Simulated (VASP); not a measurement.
A run of VASP 6.6.1 is set up as follows.

Contents of INCAR:

```
SYSTEM = BeCdO2
PREC = Accurate
ENCUT = 600
EDIFF = 1E-7
ISMEAR = -1
SIGMA = 0.02
LREAL = .FALSE.
LASPH = .TRUE.
NELM = 100
ALGO = Normal
ISIF = 3
LWAVE = .FALSE.
LCHARG = .FALSE.
GGA = PE
IBRION = 2
NSW = 80
EDIFFG = -0.005
```

The input KPOINTS:

```
regular mesh
0
G
  12 12 6
  0 0 0
```

Contents of POSCAR:

```
BeCdO2
1.0
    2.7713526950      0.0000000000      0.0000000000
   -1.3856763475      2.4000618367      0.0000000000
    0.0000000000      0.0000000000      4.5256189509
Be Cd O
1 1 2
Direct
    0.3333333333      0.6666666667      0.0000000000
    0.6666666667      0.3333333333      0.5000000000
    0.3333333333      0.6666666667      0.3750000000
    0.6666666667      0.3333333333      0.8750000000
```

Potentials or basis: VASP PAW PBE potentials, release 64 (Be, Cd, O).

The run is started by

```console
$ cat potpaw_PBE.64/Be/POTCAR potpaw_PBE.64/Cd/POTCAR potpaw_PBE.64/O/POTCAR > POTCAR
$ mpirun -np 1 vasp_std > vasp.out
```

Question: Estimate the space group after relaxing (to 0.1 Å).

Answer: P3m1 (No. 156).

Question: Predict the relaxed volume.

Answer: 11.33 Å³/atom.

Forces on the atoms (eV/Å):
```
Be   0.000  0.000  0.002
Cd   0.000  0.000  0.000
O    0.000  0.000  0.002
O    0.000  0.000 -0.004
```

Caveat: the volume moved by over 15 % at a fixed basis, so the end points are rough.

Time and hardware: the PBE cell relaxation behind this (4 atoms in its input) needed 9.9 min (wall time) on one MPI rank of AMD EPYC 9R45 (Zen 5). The host was shared with other jobs.
